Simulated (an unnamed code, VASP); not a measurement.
One calculation of Te2Mo, two programs

```
Mo Te
1.0
     3.43500    0.00000    0.00000
    -1.71750    2.97480    0.00000
     0.00000    0.00000   32.00000
Mo Te
1 2
Direct
  0.00000 0.00000 0.50000
  0.33333 0.66667 0.55972
  0.33333 0.66667 0.44028
```

Alike in both runs: task single point; functional PBE; dispersion D3(BJ); k mesh 9 × 9 × 1; occupations gaussian, width 0.02 eV; no spin polarisation.

|  | VASP | unnamed code |
| --- | --- | --- |
| version | VASP 6.6.1 | unnamed code |
| potentials or method | VASP PAW PBE potentials, release 64 (Mo_sv, Te), cutoff 400 eV | scalar-relativistic, plane waves, PAW |
| valence electrons in the cell | 26 | 46 |

The unnamed code gave:

- gap on the k mesh at the Fermi level (eV): 1.04
- least direct gap on the mesh (eV): 1.40
- rms of the force components (eV/Å): 0.397

Problem. What did VASP give for the same quantities?

Solution. gap on the k mesh at the Fermi level (eV): 1.04; least direct gap on the mesh (eV): 1.40; rms of the force components (eV/Å): 0.392.

Atom by atom the forces differ by 0.005 eV/Å (rms over components). VASP's potentials hold 26 valence electrons a cell and the unnamed code's 46, so a difference there can come from the potentials and not from the codes.

Neither program's run includes spin-orbit coupling.

Time and hardware:

- unnamed code: 10 s of wall time on 1 thread of an Arm Neoverse V2, started by `dft run input.yaml --threads 1 --pin off --max-ram 3072MiB --backend cpu --events-out ev --progress --plain --runs-dir out`.

Each run was timed once on a shared host, so it is rough. A time includes anything else that the run computed. The unnamed code was a development build. These times show the scale of the cost.
